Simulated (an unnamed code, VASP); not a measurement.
Two plane-wave programs on ReP

Contents of POSCAR:

```
ReP
1.0
    0.0000000000      2.4458509780      2.4458509780
    2.4458509780      0.0000000000      2.4458509780
    2.4458509780      2.4458509780      0.0000000000
Re P
1 1
Direct
    0.5000000000      0.5000000000      0.5000000000
    0.0000000000      0.0000000000      0.0000000000
```

File INCAR.step1:

```
ALGO = Normal ; EDIFF = 1E-4
ENCUT = 520 ; GGA = PE
ISMEAR = 0 ; LASPH = T
LCHARG = F ; LREAL = F
LWAVE = T ; NBANDS = 13
NELM = 60 ; PREC = Accurate
SIGMA = 0.05
```

INCAR.step2

```
ALGO = Normal ; EDIFF = 1E-6
ENCUT = 520 ; ISIF = 2
ISMEAR = 0 ; ISTART = 1
LASPH = T ; LCHARG = T
LELF = T ; LMIXTAU = T
LREAL = F ; LVHAR = T
LWAVE = F ; METAGGA = R2SCAN
NBANDS = 13 ; NELM = 60
PREC = Accurate ; SIGMA = 0.05
```

The input KPOINTS:

```
k-points
0
Gamma
  12 12 12
```

Input for the unnamed code:

```yaml
crystal:
  lattice:
    - [0.0, 2.445850978, 2.445850978]
    - [2.445850978, 0.0, 2.445850978]
    - [2.445850978, 2.445850978, 0.0]
  atoms:
    - { symbol: Re, position: [0.5, 0.5, 0.5] }
    - { symbol: P, position: [0.0, 0.0, 0.0] }
basis:
  ecutwfc: 500
  ecutrho_ratio: 4
kpoints:
  mp_grid: { grid: [12, 12, 12] }
hamiltonian:
  xc: r2scan
scf:
  occupations: { method: gaussian, width: 0.05 }
output:
  forces: true
  stress: true
  eigenvalues: true
```

Alike in both runs: task single point; functional r2SCAN; k mesh 12 × 12 × 12; occupations gaussian, width 0.05 eV; no spin polarisation.

```csv
,VASP,unnamed code
version,VASP 6.6.1,unnamed code
potentials or method,"VASP PAW PBE potentials, release 64 (Re, P)","scalar-relativistic, plane waves, PAW"
plane-wave cutoff (eV),520,500
valence electrons in the cell,12,20
```

The unnamed code gave:

| Property | Result |
| --- | --- |
| gap on the k mesh at the Fermi level (eV) | none |
| pressure (GPa) | 0.0 |

Q: Estimate VASP's values.

A: gap on the k mesh at the Fermi level (eV): none; pressure (GPa): 1.1.

VASP's potentials were made for PBE, not for r2SCAN. A gap of «none» marks a metal or a gap that the smearing closes. With one functional, cell and mesh, what is left measures potentials, basis and numerics. VASP's potentials hold 12 valence electrons a cell and the unnamed code's 20, so a difference there can come from the potentials and not from the codes.

Neither program's run includes spin-orbit coupling.

Cost of the runs:

- unnamed code: 2.5 s of wall time on 2 threads of an Arm Neoverse V1, started by `dft run input.yaml --threads 2 --pin off --max-ram 2662MiB --backend cpu --events-out ev --progress --plain --runs-dir out`.

Each time is that of a single run on a host shared with other jobs, which can slow it. A time includes anything else that the run computed. The unnamed code was a development build. These times show the scale of the cost.
